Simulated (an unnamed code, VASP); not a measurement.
One calculation of Sc3Al, two programs

The input POSCAR:

```
Sc3Al
1.0
    4.3821850798      0.0000000000      0.0000000000
    0.0000000000      4.3821850798      0.0000000000
    0.0000000000      0.0000000000      4.3821850798
Sc Al
3 1
Direct
    0.5000000000      0.0000000000      0.5000000000
    0.0000000000      0.5000000000      0.5000000000
    0.5000000000      0.5000000000      0.0000000000
    0.0000000000      0.0000000000      0.0000000000
```

File INCAR.step1:

```
  PREC = Accurate
  ENCUT = 520
  ISMEAR = 0
  SIGMA = 0.1
  LREAL = F
  LASPH = T
  NELM = 60
  NBANDS = 26
  GGA = PE
  ALGO = Normal
  EDIFF = 1E-4
  LWAVE = T
  LCHARG = F
```

INCAR.step2

```
  PREC = Accurate
  ENCUT = 520
  EDIFF = 1E-7
  ISMEAR = 0
  SIGMA = 0.1
  LREAL = F
  LASPH = T
  NELM = 60
  ALGO = Normal
  ISIF = 2
  LWAVE = F
  LCHARG = F
  METAGGA = R2SCAN
  LMIXTAU = T
  NBANDS = 26
  ISTART = 1
```

File KPOINTS:

```
regular mesh
0
Gamma
  10 10 10
```

Input for the unnamed code:

```yaml
crystal:
  lattice:
    - [4.3821850798, 0.0, 0.0]
    - [0.0, 4.3821850798, 0.0]
    - [0.0, 0.0, 4.3821850798]
  atoms:
    - { symbol: Sc, position: [0.5, 0.0, 0.5] }
    - { symbol: Sc, position: [0.0, 0.5, 0.5] }
    - { symbol: Sc, position: [0.5, 0.5, 0.0] }
    - { symbol: Al, position: [0.0, 0.0, 0.0] }
basis:
  ecutwfc: 500
kpoints:
  mp_grid: { grid: [10, 10, 10] }
hamiltonian:
  xc: r2scan
scf:
  occupations: { method: gaussian, width: 0.1 }
output:
  forces: true
  stress: true
  eigenvalues: true
```

Alike in both runs: task single point; functional r2SCAN; k mesh 10 × 10 × 10; occupations gaussian, width 0.1 eV; no spin polarisation.

|  | VASP | unnamed code |
| --- | --- | --- |
| version | VASP 6.6.1 | unnamed code |
| potentials or method | VASP PAW PBE potentials, release 64 (Sc_sv, Al) | scalar-relativistic, plane waves, PAW |
| plane-wave cutoff (eV) | 520 | 500 |
| valence electrons in the cell | 36 | 36 |

```csv
,VASP,unnamed code,unnamed code less VASP
gap on the k mesh at the Fermi level (eV),none,none,-
pressure (GPa),2.3,2.1,-0.22
```

VASP's potentials were made for PBE, not for r2SCAN. A gap of «none» marks a metal or a gap that the smearing closes. The functional is the same, so the differences come from potentials, cutoffs and numerics.

Cost of the runs:

|  | unnamed code | VASP |
| --- | --- | --- |
| wall time | 30 s | not given |
| run on | 1 thread | 1 core |
| processor | AMD EPYC 7571 | Intel Xeon 8259CL |
| launch command | `dft run input.yaml --threads 1 --pin off --max-ram 2560MiB --backend cpu --events-out ev --progress --plain --runs-dir out` | `mpirun -np 1 vasp_std > vasp.out` |

Each run was timed once on a host shared with other jobs, which can slow it. A run may also have computed things that aren't shown. The unnamed code was a development build. These times show the scale of the cost.
